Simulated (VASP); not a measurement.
**Co: single point with PBE**

The system is Co.

```
CELL_PARAMETERS angstrom
-1.40115 1.40115 1.40115
1.40115 -1.40115 1.40115
1.40115 1.40115 -1.40115
ATOMIC_POSITIONS crystal
Co 0.00000 0.00000 0.00000
```

This cell differs from its parent crystal: volume scaled by 1.04.

```
Program             : VASP 6.6.1
Task                : single point
Functional          : PBE
Potentials or basis : VASP PAW PBE potentials, release 64 (Co)
Cutoff              : 520 eV
k mesh              : 26 × 26 × 26
Occupations         : fermi-dirac, width 0.1 eV
Spin                : no spin polarisation
```

```yaml
Pressure: -8.9 GPa
```

Levels at points of the mesh, in eV from the Fermi level:
| k point | band 3 | band 4 | band 5 | band 6 | band 7 | band 8 |
| --- | --- | --- | --- | --- | --- | --- |
| (0.00, 0.00, 0.00) | -1.72 | -1.72 | -0.26 | -0.26 | 25.66 | 25.66 |
| (0.50, 0.00, 0.00) | -0.30 | -0.08 | 0.44 | 0.84 | 7.38 | 18.81 |
| (0.50, 0.50, 0.50) | 0.58 | 0.58 | 0.58 | 10.02 | 10.02 | 10.02 |

It took 29 s on 1 thread of Intel Xeon 6975P-C, on a shared host, peak memory 0.17 GiB.

Caveat: the run has no spin polarisation. Spin polarisation is off, so any magnetic state and its effect on volume and gap are missing.
